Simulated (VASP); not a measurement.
Runs of VASP 6.6.1 on BAs. Symmetry: Pm-3m, No. 221, cubic system. The conventional cell has a = 2.925 Å, b = 2.925 Å, c = 2.925 Å, α = 90.00°, β = 90.00°, γ = 90.00°. B (site symmetry m-3m) has 8 As at 2.53 Å and 6 B at 2.93 Å within 3.3 Å. As (site symmetry m-3m) has 8 B at 2.53 Å and 6 As at 2.93 Å within 3.3 Å. 

| level | k mesh | cutoff (eV) | smearing | grid for exact exchange (PRECFOCK) | share of exact exchange | screening parameter | gap on the mesh (eV) | pressure (GPa) |
| --- | --- | --- | --- | --- | --- | --- | --- | --- |
| PBE-based screened hybrid with 20 % exact exchange | 4 × 4 × 4 | 420 | fermi-dirac 0.02 eV | Normal | 0.2 | 0.5 1/Å | none | (a) |
| PBE-based screened hybrid with 5 % exact exchange | 4 × 4 × 4 | 420 | fermi-dirac 0.02 eV | Normal | 0.05 | 0.1 1/Å | none | -3.0 |
| PBE-based global hybrid with 20 % exact exchange | 4 × 4 × 4 | 420 | fermi-dirac 0.02 eV | Normal | 0.2 | - | none | -5.7 |
| r2SCAN+rVV10 | 6 × 6 × 6 | 550 | fermi-dirac 0.02 eV | - | - | - | none | (b) |
| r2SCAN | 6 × 6 × 6 | 550 | fermi-dirac 0.2 eV | - | - | - | none | 2.1 |

Alike in all rows: task single point; potentials or basis VASP PAW PBE potentials, release 64 (B, As); no spin polarisation; cell as given.

Question: Fill in the values left out.

Answer: (a) -4.1; (b) 1.5.

Caveats: some runs use coarse meshes; the structure was generated, so it needn't be the stable form of BAs; the PAW data sets were made with another functional, which shifts forces and pressure a little.

A k mesh can miss the band edges, and the runs leave out spin-orbit coupling on As.

A gap of «none» marks levels without a gap at the run's occupations.

Timing: 5 timed runs behind this (inputs of 2 atoms) took 19 to 50 s of wall time each (median 44 s), on one MPI rank of Intel Xeon Platinum 8259CL (Skylake/Cascade Lake). Of these: r2SCAN single point, 19 s. Launch command: `mpirun -np 1 vasp_std > vasp.out`. The hosts were shared with other jobs.
